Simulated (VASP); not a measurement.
Wanted: the native input for a VASP 6.6.1 run.

```
Task                   : relaxation of cell and atoms
Functional             : PBE
Potentials or basis    : VASP PAW PBE potentials, release 64 (Be, Cd, S)
Cutoff                 : 600 eV
k mesh                 : 3 × 3 × 2
Occupations            : gaussian, width 0.15 eV
Spin                   : no spin polarisation
Dipole correction      : no
Further INCAR settings : ALGO = Normal; EDIFF = 1e-07; IBRION = 2; EDIFFG = -0.08; NSW = 36; ISIF = 3
```

The structure of BeCd2S3 lies in POSCAR:

```
BeCd2S3
1.0
    3.8347747600      0.0000000000      0.0000000000
    0.0000000000      3.8347747600      0.0000000000
    0.0000000000      0.0000000000      8.4598786700
Be Cd S
1 2 3
Direct
    0.5000000000      0.5000000000      0.0000000000
    0.5000000000      0.0000000000      0.7391930200
    0.0000000000      0.5000000000      0.2608069800
    0.5000000000      0.0000000000      0.3837740100
    0.0000000000      0.5000000000      0.6162259900
    0.0000000000      0.0000000000      0.0000000000
```

The cell was generated, and may not be a known phase.

One way to write it, as run:

INCAR

```
PREC     = Accurate       # precision mode
ENCUT    = 600            # plane-wave cutoff, eV
EDIFF    = 1E-7           # SCF threshold, eV
ISMEAR   = 0              # smearing method
SIGMA    = 0.15           # smearing width, eV
LREAL    = False          # projectors in reciprocal space
LASPH    = True           # aspherical terms in the spheres
NELM     = 120            # most SCF steps
ALGO     = Normal         # electronic algorithm
ISIF     = 3              # what is computed and relaxed
LWAVE    = False          # write WAVECAR
LCHARG   = False          # write CHGCAR
GGA      = PE             # functional
IBRION   = 2              # ionic algorithm
NSW      = 36             # ionic steps
EDIFFG   = -0.08          # ionic threshold
GGA_COMPAT= False        
NELMIN   = 4
```

KPOINTS

```
Automatic mesh
0
Gamma
  3 3 2
```

Potentials or basis: VASP PAW PBE potentials, release 64 (Be, Cd, S).

The run is started by

```console
$ cat potpaw_PBE.64/Be/POTCAR potpaw_PBE.64/Cd/POTCAR potpaw_PBE.64/S/POTCAR > POTCAR
$ mpirun -np 1 vasp_std > vasp.out
```

It gave:

The relaxed volume is 24.45 Å³/atom and the relaxed cell is a = 3.568 Å, b = 3.568 Å, c = 11.527 Å, α = 90.00°, β = 90.00°, γ = 90.00°. The space group after relaxing (to 0.1 Å) is P-4m2 (No. 115), the energy gained by relaxing is 324.0 meV/atom and the ionic steps are 28. The pressure after relaxing is 0.1 GPa and the largest force after relaxing is 0.047 eV/Å. The band gap on the k mesh is 0.93 eV (least direct gap 1.81 eV).

Caveat: the k points lie up to 0.59 Å⁻¹ apart in the final cell; the volume moved by over 15 % at a fixed basis, so the end points are rough; the relaxation stopped at a loose force limit of 0.08 eV/Å, so its end isn't a converged minimum.

Run time: 10 min on 1 thread of Intel Xeon 8481C, with other jobs on the host, peak memory 0.27 GiB.
